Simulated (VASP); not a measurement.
Write the native input for VASP 6.6.1 that does the following.

| Quantity | Value |
| --- | --- |
| Task | relaxation of cell and atoms |
| Functional | r2SCAN |
| Potentials or basis | VASP PAW PBE potentials, release 64 (W_sv) |
| Cutoff | 550 eV |
| k mesh | 18 × 18 × 7 |
| Occupations | gaussian, width 0.1 eV |
| Spin | no spin polarisation |
| Dipole correction | no |
| Further INCAR settings | ALGO = Normal; EDIFF = 1e-07; IBRION = 2; EDIFFG = -0.01; NSW = 65; ISIF = 3 |

W:

```
W
1.0
     2.75570    0.00000    0.00000
    -1.37785    2.38651    0.00000
     0.00000    0.00000    7.43947
W
3
Direct
  0.00000 0.00000 0.00000
  0.33333 0.66667 0.33333
  0.66667 0.33333 0.66667
```

One way to write it, as run:

POSCAR

```
W
1.0
    2.7557021180      0.0000000000      0.0000000000
   -1.3778510590      2.3865080394      0.0000000000
    0.0000000000      0.0000000000      7.4394688411
W
3
Direct
    0.0000000000      0.0000000000      0.0000000000
    0.3333333333      0.6666666667      0.3333333333
    0.6666666667      0.3333333333      0.6666666667
```

INCAR.step1

```
SYSTEM = W
PREC     = Accurate       ! precision mode
ENCUT    = 550            ! plane-wave cutoff, eV
ISMEAR   = 0              ! smearing method
SIGMA    = 0.1            ! smearing width, eV
LREAL    = .FALSE.        ! projectors in reciprocal space
LASPH    = .TRUE.         ! aspherical terms in the spheres
NELM     = 120            ! most SCF steps
GGA      = PE             ! functional
ALGO     = Normal         ! electronic algorithm
EDIFF    = 1E-5           ! SCF threshold, eV
LWAVE    = .TRUE.         ! write WAVECAR
LCHARG   = .FALSE.        ! write CHGCAR
GGA_COMPAT= .FALSE.      
IBRION   = 2              ! ionic algorithm
ISIF     = 3              ! what is computed and relaxed
EDIFFG   = -0.005         ! ionic threshold
NELMIN   = 4            
NSW      = 100            ! ionic steps
KPAR     = 4
```

INCAR.step2

```
SYSTEM = W
PREC     = Accurate       ! precision mode
ENCUT    = 550            ! plane-wave cutoff, eV
EDIFF    = 1E-7           ! SCF threshold, eV
ISMEAR   = 0              ! smearing method
SIGMA    = 0.1            ! smearing width, eV
LREAL    = .FALSE.        ! projectors in reciprocal space
LASPH    = .TRUE.         ! aspherical terms in the spheres
NELM     = 120            ! most SCF steps
ALGO     = Normal         ! electronic algorithm
ISIF     = 3              ! what is computed and relaxed
LWAVE    = .FALSE.        ! write WAVECAR
LCHARG   = .FALSE.        ! write CHGCAR
METAGGA  = R2SCAN         ! meta-GGA
LMIXTAU  = .TRUE.       
IBRION   = 2              ! ionic algorithm
NSW      = 65             ! ionic steps
EDIFFG   = -0.01          ! ionic threshold
ISTART   = 1            
GGA_COMPAT= .FALSE.      
NELMIN   = 4            
KPAR     = 4
```

KPOINTS

```
regular mesh
0
G
  18 18 7
  0 0 0
```

Potentials or basis: VASP PAW PBE potentials, release 64 (W_sv).

Launch:

```sh
$ cat potpaw_PBE.64/W_sv/POTCAR > POTCAR
$ cp INCAR.step1 INCAR
$ mpirun -np 4 vasp_std > vasp.out
$ cp INCAR.step2 INCAR
$ mpirun -np 4 vasp_std > vasp.out
```

Results of the run:

* Relaxed volume: 16.33 Å³/atom
* Relaxed cell: a = 2.776 Å, b = 2.776 Å, c = 7.341 Å, α = 90.00°, β = 90.00°, γ = 120.00°
* Space group after relaxing (to 0.1 Å): R-3m (No. 166)
* Energy gained by relaxing: 4.9 meV/atom
* Ionic steps: 8
* Pressure after relaxing: 0.0 GPa
* Band gap on the k mesh: zero (bands 21 and 22 overlap by 1.41 eV)

Caveat: the PAW data sets were made with another functional, which shifts forces and pressure a little; spin-orbit coupling is left out, which moves the levels of the heavy elements.

Wall time 30 min on 4 MPI ranks on Intel(R) Xeon(R) Platinum 8488C (Sapphire Rapids), on a shared host, peak memory 0.37 GiB a rank.
